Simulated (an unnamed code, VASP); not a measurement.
**CaO in VASP and in the unnamed code**

Contents of INCAR:

```
SYSTEM = CaO
PREC = Accurate ; ENCUT = 520
EDIFF = 1E-6 ; ISMEAR = 0
SIGMA = 0.1 ; LREAL = .False.
LASPH = .True. ; NELM = 100
ALGO = Normal ; ISIF = 2
LWAVE = .False. ; LCHARG = .False.
GGA = PE ; NBANDS = 24
```

The input KPOINTS:

```
regular mesh
0
Gamma
  6 6 6
  0 0 0
```

Contents of POSCAR:

```
CaO
1.0
    0.0000000000      2.4153706272      2.4153706272
    2.4153706272      2.4153706272      0.0000000000
   -2.4153706272      4.8307412544     -2.4153706272
Ca O
2 2
Direct
    0.0000000000      0.0000000000      0.0000000000
    0.5000000000      0.5000000000      0.5000000000
    0.7500000000      0.7500000000      0.7500000000
    0.2500000000      0.2500000000      0.2500000000
```

Input for the unnamed code:

```yaml
crystal:
  lattice:
    - [0.0, 2.4153706272, 2.4153706272]
    - [2.4153706272, 2.4153706272, 0.0]
    - [-2.4153706272, 4.8307412544, -2.4153706272]
  atoms:
    - { symbol: Ca, position: [0.0, 0.0, 0.0] }
    - { symbol: Ca, position: [0.5, 0.5, 0.5] }
    - { symbol: O, position: [0.75, 0.75, 0.75] }
    - { symbol: O, position: [0.25, 0.25, 0.25] }
basis:
  ecutwfc: 420
kpoints:
  mp_grid: { grid: [6, 6, 6] }
hamiltonian:
  xc: pbe
scf:
  occupations: { method: gaussian, width: 0.1 }
  lower_state_search: "off"
output:
  forces: true
  stress: true
  eigenvalues: true
```

Alike in both runs: task single point; functional PBE; k mesh 6 × 6 × 6; occupations gaussian, width 0.1 eV; no spin polarisation.

|  | VASP | unnamed code |
| --- | --- | --- |
| version | VASP 6.6.1 | unnamed code |
| potentials or method | VASP PAW PBE potentials, release 64 (Ca_sv, O) | scalar-relativistic, plane waves, PAW |
| plane-wave cutoff (eV) | 520 | 420 |
| valence electrons in the cell | 32 | 32 |

|  | VASP | unnamed code | unnamed code less VASP |
| --- | --- | --- | --- |
| gap on the k mesh at the Fermi level (eV) | 3.64 | 3.66 | +0.018 |
| least direct gap on the mesh (eV) | 4.02 | 4.03 | +0.017 |
| pressure (GPa) | 0.6 | 0.0 | -0.56 |

Run times:

- unnamed code: 2 s of wall time on 1 thread of an Intel Xeon at 2.7 GHz, started by `dft run input.yaml --threads 1 --pin off --max-ram 2560MiB --backend cpu --events-out ev --progress --plain --runs-dir out`.

Each time is that of a single run on a shared host, so it is rough. A time includes anything else that the run computed. The unnamed code was a development build.
